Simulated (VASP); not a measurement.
# Sn (I4_1/amd) in VASP: further runs

Runs on Sn. Level: PBEsol. Tasks: single point.

Everything below comes from runs of VASP 6.6.1. Logs are shortened: lines on timing, memory, paths and dates and some standing lists are left out, and cuts for length are marked.

### Step 1. The cell of the first run

It takes space group I4_1/amd (No. 141, tetragonal). Conventional cell: a = 5.880 Å, b = 5.880 Å, c = 3.151 Å, α = 90.00°, β = 90.00°, γ = 90.00°. Sn (site symmetry -4m2) has 10 Sn at 3.04 to 3.77 Å within 4.0 Å.

### Step 2. Single point, PBEsol (strain +0.000 along x and y, -0.015 along z)

The input, INCAR:

```
ALGO = Fast
EDIFF = 1E-6
ENCUT = 520
GGA = PS
ISIF = 2
ISMEAR = 0
LASPH = T
LCHARG = F
LREAL = F
LWAVE = F
NBANDS = 21
NELM = 80
PREC = Accurate
SIGMA = 0.15
```

The input, KPOINTS:

```
k-points
0
Gamma
  16 16 16
```

The input, POSCAR:

```
Sn
1.0
   -2.9401404553      2.9401404553      1.5753124591
    2.9401404553     -2.9401404553      1.5753124591
    2.9401404553      2.9401404553     -1.5753124591
Sn
2
Direct
    0.7500000000      0.2500000000      0.5000000000
    0.0000000000      0.0000000000      0.0000000000
```

Potentials or basis: VASP PAW PBE potentials, release 64 (Sn_d).

Launch:

```sh
cat potpaw_PBE.64/Sn_d/POTCAR > POTCAR
mpirun -np 1 vasp_std > vasp.out
```

OUTCAR:

```text
EDIFF = 1E-6
   ENCUT = 520
   GGA = PS
   ISIF = 2
   ISMEAR = 0
   LASPH = T
   LREAL = F
   NELM = 80
   PREC = Accurate

 ion  position               nearest neighbor table
   1  0.750  0.250  0.500-   2 3.04   2 3.04   2 3.04   2 3.04
   2  0.000  0.000  0.000-   1 3.04   1 3.04   1 3.04   1 3.04

  LATTYP: Found a body centered tetragonal cell.
 ALAT       =     5.8802809106
 C/A-ratio  =     0.5357949673

  Lattice vectors:

 A1 = (  -2.9401404553,   2.9401404553,   1.5753124591)
 A2 = (   2.9401404553,  -2.9401404553,   1.5753124591)
 A3 = (   2.9401404553,   2.9401404553,  -1.5753124591)

Analysis of symmetry for initial positions (statically):
=====================================================================
 Subroutine PRICEL returns:
 Original cell was already a primitive cell.

 Routine SETGRP: Setting up the symmetry group for a
 body centered tetragonal supercell.

 Subroutine GETGRP returns: Found 16 space group operations
 (whereof  8 operations were pure point group operations)
 out of a pool of 16 trial point group operations.

The static configuration has the point symmetry D_2d.
 The point group associated with its full space group is D_4h.

Analysis of symmetry for dynamics (positions and initial velocities):
=====================================================================
 Subroutine PRICEL returns:
 Original cell was already a primitive cell.

 Routine SETGRP: Setting up the symmetry group for a
 body centered tetragonal supercell.

 Subroutine GETGRP returns: Found 16 space group operations
 (whereof  8 operations were pure point group operations)
 out of a pool of 16 trial point group operations.

The dynamic configuration has the point symmetry D_2d.
 The point group associated with its full space group is D_4h.

 Subroutine INISYM returns: Found 16 space group operations
 (whereof  8 operations are pure point group operations),
 and found     1 'primitive' translations

----------------------------------------------------------------------------------------

                                     Primitive cell

  volume of cell :      54.4707

  direct lattice vectors                    reciprocal lattice vectors
    -2.940140455  2.940140455  1.575312459     0.000000000  0.170059903  0.317397350
     2.940140455 -2.940140455  1.575312459     0.170059903  0.000000000  0.317397350
     2.940140455  2.940140455 -1.575312459     0.170059903  0.170059903  0.000000000

  length of vectors
     4.446398671  4.446398671  4.446398671     0.360085335  0.360085335  0.240501021

  position of ions in fractional coordinates (direct lattice)
     0.750000000  0.250000000  0.500000000
     0.000000000  0.000000000  0.000000000

  ion indices of the primitive-cell ions
   primitive index   ion index
                 1           1
                 2           2

----------------------------------------------------------------------------------------

 KPOINTS: k-points

Automatic generation of k-mesh.
 Grid dimensions read from file:
 generate k-points for:   16   16   16

 Generating k-lattice:

  Cartesian coordinates                     Fractional coordinates (reciprocal lattice)
     0.000000000  0.010628744  0.019837334     0.062500000 -0.000000000  0.000000000
     0.010628744  0.000000000  0.019837334    -0.000000000  0.062500000  0.000000000
     0.010628744  0.010628744  0.000000000     0.000000000  0.000000000  0.062500000

  Length of vectors
     0.022505333  0.022505333  0.015031314

  Shift w.r.t. Gamma in fractional coordinates (k-lattice)
     0.000000000  0.000000000  0.000000000

 Subroutine IBZKPT returns following result:
 ===========================================

 Found    349 irreducible k-points:

 Following reciprocal coordinates:
            Coordinates               Weight
  0.000000  0.000000  0.000000      1.000000
  0.062500  0.000000  0.000000      8.000000
  0.125000  0.000000  0.000000      8.000000
  0.187500  0.000000 -0.000000      8.000000
  0.250000  0.000000  0.000000      8.000000
  0.312500  0.000000 -0.000000      8.000000
[... 16 lines left out ...]
 -0.125000  0.062500  0.000000     16.000000
 -0.062500  0.062500  0.000000      4.000000
 [... further k-points ...]
   k-points           NKPTS =    349   k-points in BZ     NKDIM =    349   number of bands    NBANDS=     21
   number of dos      NEDOS =    301   number of ions     NIONS =      2
   total plane-waves  NPLWV =  46656
   dimension x,y,z NGX =    36 NGY =   36 NGZ =   36
   dimension x,y,z NGXF=    72 NGYF=   72 NGZF=   72
   ions per type =               2
   NGX,Y,Z   is equivalent  to a cutoff of  13.46, 13.46, 13.46 a.u.
   NGXF,Y,Z  is equivalent  to a cutoff of  26.92, 26.92, 26.92 a.u.
 SYSTEM =  unknown system
   PREC   = accura    normal or accurate (medium, high low for compatibility)
   ISTART =      0    job   : 0-new  1-cont  2-samecut
   ICHARG =      2    charge: 1-file 2-atom 10-const
   ISPIN  =      1    spin polarized calculation?
   LNONCOLLINEAR =      F non collinear calculations
   LSORBIT =      F    spin-orbit coupling
   LASPH  =      T    aspherical Exc in radial PAW
   ENCUT  =  520.0 eV  38.22 Ry    6.18 a.u.   8.27  8.27  8.27*2*pi/ulx,y,z
   NELM   =     80;   NELMIN=  2; NELMDL= -5     # of ELM steps
   EDIFF  = 0.1E-05   stopping-criterion for ELM
   LREAL  =      F    real-space projection
   EDIFFG = 0.1E-04   stopping-criterion for IOM
   NSW    =      0    number of steps for IOM
   IBRION =     -1    ionic relax: 0-MD 1-quasi-New 2-CG
   NFREE  =      0    steps in history (QN), initial steepest desc. (CG)
   ISIF   =      2    stress and relaxation
   ISYM   =      2    0-nonsym 1-usesym 2-fastsym
   POTIM  = 0.5000    time-step for ionic-motion
   TEBEG  =    0.0;   TEEND  =   0.0 temperature during run
   PSTRESS=    0.0 pullay stress
   NELECT =      28.0000    total number of electrons
   NUPDOWN=      -1.0000    fix difference up-down
   EMIN   =  10.00;   EMAX   =-10.00  energy-range for DOS
   EFERMI =   0.00;   METHOD = LEGACY
   ISMEAR =     0;   SIGMA  =   0.15  broadening in eV -4-tet -1-fermi 0-gaus
   EFERMI_NEDOS =   21; number of points for ismear=-14 and -15
   IALGO  =     68    algorithm
   IMIX   =      4    mixing-type and parameters
     AMIX     =   0.40;   BMIX     =  1.00
     AMIX_MAG =   1.60;   BMIX_MAG =  1.00
  volume/ion in A,a.u.               =      27.24       183.79
  Fermi-wavevector in a.u.,A,eV,Ry     =   1.311414  2.478214 23.399398  1.719807
  Thomas-Fermi vector in A             =   2.441877
   LORBIT       =      0    0 simple, 1 ext, 2 COOP (PROOUT), +10 PAW based schemes
   GGA     = PS    functional components
   LHFCALC =     F    Hartree Fock is set to
   AEXX    =    0.0000 exact exchange contribution
   IVDW    =     0    specifies the selected vdW correction
   LEPSILON=     F    determine dielectric tensor
   LRPA    =     F    only Hartree local field effects (RPA)
 non-spin polarized calculation
 RMM-DIIS sequential band-by-band and
 Gauss-broadening in eV      SIGMA  =   0.15
  energy-cutoff  :      520.00
  volume of cell :       54.47
 maximum number of plane-waves:      1485
 NGX is ok and might be reduce to    36

 number of electron      27.9999994 magnetization

 Free energy of the ion-electron system (eV)
  ---------------------------------------------------
  ext. energy  EPLUGINS =         0.00000000
  ---------------------------------------------------
  free energy    TOTEN  =        -8.52600605 eV

  energy without entropy =       -8.51560727  energy(sigma->0) =       -8.52080666

 E-fermi :   7.7586     XC(G=0): -10.4344

 val. band max:        7.7455809124   @ k =  -0.2500   0.5000   0.1250
 cond. band min:       7.7588747723   @ k =   0.1250   0.1250   0.0625
 fundamental gap:      0.0132938599
 Fermi energy:         7.7585978136

 k-point     1 :       0.0000    0.0000    0.0000
  band No.  band energies     occupation
      1     -13.7690      2.00000
      2     -13.7042      2.00000
      3     -13.6508      2.00000
      4     -13.6458      2.00000
      5     -13.4812      2.00000
      6     -13.4812      2.00000
[... 13 lines left out ...]
     20      17.4538      0.00000
     21      18.1525      0.00000

 k-point     2 :       0.0625    0.0000    0.0000
  band No.  band energies     occupation
      1     -13.7667      2.00000
      2     -13.6952      2.00000
      3     -13.6430      2.00000
      4     -13.6402      2.00000
      5     -13.4879      2.00000
      6     -13.4874      2.00000
[... 13 lines left out ...]
     20      17.4598      0.00000
     21      17.8636      0.00000

 k-point     3 :       0.1250    0.0000    0.0000
  band No.  band energies     occupation
      1     -13.7593      2.00000
      2     -13.6702      2.00000
      3     -13.6348      2.00000
      4     -13.6119      2.00000
      5     -13.5033      2.00000
      6     -13.4982      2.00000
[... 13 lines left out ...]
     20      16.5803      0.00000
     21      16.6320      0.00000

 k-point     4 :       0.1875    0.0000   -0.0000
  band No.  band energies     occupation
      1     -13.7473      2.00000
      2     -13.6357      2.00000
      3     -13.6226      2.00000
      4     -13.5778      2.00000
      5     -13.5230      2.00000
      6     -13.5028      2.00000
[... 13 lines left out ...]
     20      15.6827      0.00000
     21      16.0887      0.00000

 k-point     5 :       0.2500    0.0000    0.0000
  band No.  band energies     occupation
      1     -13.7327      2.00000
      2     -13.6090      2.00000
      3     -13.6046      2.00000
      4     -13.5624      2.00000
      5     -13.5431      2.00000
      6     -13.5009      2.00000
[... 13 lines left out ...]
     20      14.9874      0.00000
     21      16.2608      0.00000
[... 382 lines left out ...]
     20      15.9712      0.00000
     21      16.1348      0.00000

 k-point    22 :      -0.1875    0.0625    0.0000
  band No.  band energies     occupation
      1     -13.7505      2.00000
      2     -13.6719      2.00000
      3     -13.6276      2.00000
      4     -13.6186      2.00000
      5     -13.5027      2.00000
      6     -13.4923      2.00000
[... 13 lines left out ...]
     20      16.6386      0.00000
     21      16.9381      0.00000

 k-point    23 :      -0.1250    0.0625    0.0000
  band No.  band energies     occupation
      1     -13.7604      2.00000
      2     -13.6961      2.00000
      3     -13.6440      2.00000
      4     -13.6377      2.00000
      5     -13.4892      2.00000
      6     -13.4841      2.00000
[... 13 lines left out ...]
     20      17.6215      0.00000
     21      17.9263      0.00000

 k-point    24 :      -0.0625    0.0625    0.0000
  band No.  band energies     occupation
      1     -13.7658      2.00000
      2     -13.7046      2.00000
      3     -13.6526      2.00000
      4     -13.6432      2.00000
      5     -13.4827      2.00000
      6     -13.4797      2.00000
[... 13 lines left out ...]
     20      17.7054      0.00000
     21      18.2407      0.00000

 [... further k-points ...]

------------------------ aborting loop because EDIFF is reached ----------------------------------------

  FORCE on cell =-STRESS in cart. coord.  units (eV):
  Direction    XX          YY          ZZ          XY          YZ          ZX
  --------------------------------------------------------------------------------------
  -------------------------------------------------------------------------------------
  Total       -0.3202703     -0.3202703     -0.1435038      0.0000000      0.0000000      0.0000000
  in kB       -9.4202919     -9.4202919     -4.2209596      0.0000000      0.0000000      0.0000000
  external PRESSURE =      -7.6871811 kB  Pullay stress =       0.0000000 kB

 VOLUME and BASIS-vectors are now :
 -----------------------------------------------------------------------------
  energy-cutoff  :      520.00
  volume of cell :       54.47
      direct lattice vectors                 reciprocal lattice vectors
    -2.940140455  2.940140455  1.575312459     0.000000000  0.170059903  0.317397350
     2.940140455 -2.940140455  1.575312459     0.170059903  0.000000000  0.317397350
     2.940140455  2.940140455 -1.575312459     0.170059903  0.170059903  0.000000000

 POSITION                                       TOTAL-FORCE (eV/Angst)
 -----------------------------------------------------------------------------------
      0.00000      2.94014      0.78766         0.000000      0.000000      0.000000
      0.00000      0.00000      0.00000        -0.000000     -0.000000     -0.000000
 -----------------------------------------------------------------------------------
    total drift:                               -0.000000      0.000000     -0.000000

  FREE ENERGIE OF THE ION-ELECTRON SYSTEM (eV)
  ---------------------------------------------------
  free  energy   TOTEN  =        -8.5260060459 eV

  energy  without entropy=       -8.5156072709  energy(sigma->0) =       -8.52080666
```

It took 3 min on 1 thread of Intel Xeon 6975P-C (Granite Rapids), shared host; peak memory 0.44 GiB.

What came out:

| Item | Value |
| --- | --- |
| Free energy | -8.5260 eV |
| Pressure | -0.8 GPa |
| Band gap on the k mesh | zero (bands 14 and 15 overlap by 4.18 eV) |

Caveat: the cell differs from its parent crystal (strain +0.000 along x and y, -0.015 along z); the PAW data sets were made with another functional, which shifts forces and pressure a little; spin-orbit coupling is left out, which moves the levels of the heavy elements.

### Step 3. Single point, PBEsol (strain -0.015 along x and y, +0.015 along z)

The input, INCAR:

```
PREC = Accurate
ENCUT = 520
EDIFF = 1E-7
ISMEAR = 0
SIGMA = 0.15
LREAL = F
LASPH = T
NELM = 100
ALGO = Fast
ISIF = 2
LWAVE = F
LCHARG = T
GGA = PS
LELF = T
LVHAR = T
NBANDS = 21
```

The input, KPOINTS:

```
regular mesh
0
Gamma
  16 16 16
```

The input, POSCAR:

```
Sn
1.0
   -2.8960383485      2.8960383485      1.6232915187
    2.8960383485     -2.8960383485      1.6232915187
    2.8960383485      2.8960383485     -1.6232915187
Sn
2
Direct
    0.7500000000      0.2500000000      0.5000000000
    0.0000000000      0.0000000000      0.0000000000
```

Potentials or basis: VASP PAW PBE potentials, release 64 (Sn_d).

Launch:

```sh
cat potpaw_PBE.64/Sn_d/POTCAR > POTCAR
mpirun -np 1 vasp_std > vasp.out
```

OUTCAR:

```text
PREC = Accurate
   ENCUT = 520
   EDIFF = 1E-7
   ISMEAR = 0
   LREAL = F
   LASPH = T
   NELM = 100
   ISIF = 2
   GGA = PS

 ion  position               nearest neighbor table
   1  0.750  0.250  0.500-   2 3.01   2 3.01   2 3.01   2 3.01
   2  0.000  0.000  0.000-   1 3.01   1 3.01   1 3.01   1 3.01

  LATTYP: Found a body centered tetragonal cell.
 ALAT       =     5.7920766970
 C/A-ratio  =     0.5605214170

  Lattice vectors:

 A1 = (  -2.8960383485,   2.8960383485,   1.6232915187)
 A2 = (   2.8960383485,  -2.8960383485,   1.6232915187)
[... 191 lines left out ...]
      3     -13.6543      2.00000
      4     -13.6128      2.00000
      5     -13.4947      2.00000
      6     -13.4947      2.00000
[... 565 lines left out ...]
     20      18.0538      0.00000
     21      18.1087      0.00000

 [... further k-points ...]
[... 5 lines left out ...]
  --------------------------------------------------------------------------------------
  -------------------------------------------------------------------------------------
  Total        0.0333236      0.0333236     -0.7163934      0.0000000      0.0000000      0.0000000
  in kB        0.9803870      0.9803870    -21.0764297      0.0000000      0.0000000      0.0000000
  external PRESSURE =      -6.3718852 kB  Pullay stress =       0.0000000 kB

 VOLUME and BASIS-vectors are now :
 -----------------------------------------------------------------------------
  energy-cutoff  :      520.00
  volume of cell :       54.46
      direct lattice vectors                 reciprocal lattice vectors
    -2.896038348  2.896038348  1.623291519     0.000000000  0.172649647  0.308016148
     2.896038348 -2.896038348  1.623291519     0.172649647  0.000000000  0.308016148
     2.896038348  2.896038348 -1.623291519     0.172649647  0.172649647  0.000000000

 POSITION                                       TOTAL-FORCE (eV/Angst)
 -----------------------------------------------------------------------------------
     -0.00000      2.89604      0.81165         0.000000     -0.000000      0.000000
      0.00000      0.00000      0.00000        -0.000000      0.000000     -0.000000
 -----------------------------------------------------------------------------------
    total drift:                               -0.000000      0.000000     -0.000000

  FREE ENERGIE OF THE ION-ELECTRON SYSTEM (eV)
  ---------------------------------------------------
  free  energy   TOTEN  =        -8.5158021541 eV

  energy  without entropy=       -8.5063815508  energy(sigma->0) =       -8.51109185
```

OSZICAR:

```text
N       E                     dE             d eps       ncg     rms          rms(c)
DAV:   1     0.221287704125E+03    0.22129E+03   -0.14365E+04 14877   0.208E+03
DAV:   2     0.143301727204E+02   -0.20696E+03   -0.20274E+03 14748   0.452E+02
DAV:   3    -0.783523829549E+01   -0.22165E+02   -0.21977E+02 17067   0.135E+02
DAV:   4    -0.853232885727E+01   -0.69709E+00   -0.69663E+00 16559   0.263E+01
DAV:   5    -0.856076727821E+01   -0.28438E-01   -0.28438E-01 20892   0.500E+00    0.244E+00
RMM:   6    -0.852640009188E+01    0.34367E-01   -0.44245E-02 17855   0.255E+00    0.138E+00
RMM:   7    -0.851604089791E+01    0.10359E-01   -0.30643E-02 17654   0.198E+00    0.173E-01
RMM:   8    -0.851567791138E+01    0.36299E-03   -0.39867E-03 19759   0.711E-01    0.555E-02
RMM:   9    -0.851578567219E+01   -0.10776E-03   -0.10982E-03 21688   0.275E-01    0.373E-02
RMM:  10    -0.851579681641E+01   -0.11144E-04   -0.13919E-04 19485   0.147E-01    0.172E-02
RMM:  11    -0.851580043761E+01   -0.36212E-05   -0.83218E-05 21469   0.909E-02    0.100E-02
RMM:  12    -0.851580274292E+01   -0.23053E-05   -0.26621E-05 24487   0.393E-02    0.792E-03
RMM:  13    -0.851580281038E+01   -0.67454E-07   -0.15205E-06 17573   0.101E-02    0.744E-03
RMM:  14    -0.851580218976E+01    0.62062E-06   -0.76019E-07 16109   0.112E-02    0.120E-03
RMM:  15    -0.851580215409E+01    0.35665E-07   -0.23360E-07  9790   0.586E-03
   1 F= -.85158022E+01 E0= -.85110919E+01  d E =-.942060E-02
```

Run time: 3.5 min. Hardware: 1 thread of Intel Xeon 6975P-C (Granite Rapids), shared host; peak memory 0.43 GiB.

Results:

* Free energy: -8.5158 eV
* Pressure: -0.6 GPa
* Band gap on the k mesh: zero (bands 14 and 15 overlap by 4.55 eV)

Levels at points of the mesh, in eV from the Fermi level:
```
           k point  band 11  band 12  band 13  band 14  band 15  band 16  band 17  band 18
(0.00, 0.00, 0.00)   -11.14    -3.40    -1.88    -1.88     3.04     6.37     6.40     6.40
(0.50, 0.00, 0.00)    -7.13    -5.52    -2.31    -1.62    -1.28     2.18     2.85     4.72
(0.50, 0.50, 0.00)    -8.85    -8.85     0.71     0.71     1.76     1.76     5.54     5.54
(0.50, 0.50, 0.50)    -7.45    -7.45    -4.80    -4.80     4.49     4.49     9.68     9.68
```

Caveat: the cell differs from its parent crystal (strain -0.015 along x and y, +0.015 along z); the PAW data sets were made with another functional, which shifts forces and pressure a little; spin-orbit coupling is left out, which moves the levels of the heavy elements.
